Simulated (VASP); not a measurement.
Input of a VASP 6.6.1 run:

Contents of INCAR:

```
PREC     = Accurate       # precision mode
ENCUT    = 520            # plane-wave cutoff, eV
EDIFF    = 1E-6           # SCF threshold, eV
ISMEAR   = 0              # smearing method
SIGMA    = 0.05           # smearing width, eV
LREAL    = False          # projectors in reciprocal space
LASPH    = True           # aspherical terms in the spheres
NELM     = 100            # most SCF steps
ALGO     = Normal         # electronic algorithm
ISIF     = 2              # what is computed and relaxed
LWAVE    = False          # write WAVECAR
LCHARG   = False          # write CHGCAR
GGA      = CA             # functional
NBANDS   = 35             # bands
```

The input KPOINTS:

```
regular mesh
0
Gamma
  6 6 8
```

POSCAR

```
SnO2
1.0
    4.4886508630      0.0000000000      0.0000000000
    0.0000000000      4.4891270938      0.0000000000
    0.0000000000      0.0000000000      3.0324378838
Sn O
2 4
Direct
    0.5000000000      0.5000000000      0.5000000000
    0.0000000000      0.0000000000      0.0000000000
    0.3059920358      0.3061675029      0.0000000000
    0.8059920358      0.1938324971      0.5000000000
    0.1940079642      0.8061675029      0.5000000000
    0.6940079642      0.6938324971      0.0000000000
```

Potentials or basis: VASP PAW LDA potentials, release 64 (Sn_d, O).

Launch:

```console
$ cat potpaw_LDA.64/Sn_d/POTCAR potpaw_LDA.64/O/POTCAR > POTCAR
$ mpirun -np 1 vasp_std > vasp.out
```

Task: Estimate the pressure.

Result: 49.0 GPa.

Task: Predict the band gap on the k mesh.

Result: 3.17 eV.

Task: Predict the largest force.

Result: 0.667 eV/Å.

Stress tensor (GPa, compression positive):
```
44.48  0.00  0.00
 0.00 44.48  0.00
 0.00  0.00 58.02
```

Caveat: the stress differs along the axes, from 44 to 58 GPa; spin-orbit coupling is left out, which moves the levels of the heavy elements.

Run time: the LDA single point behind this (6 atoms in its input) took 99 s on one MPI rank of Intel Xeon 8481C. The host was shared with other jobs.
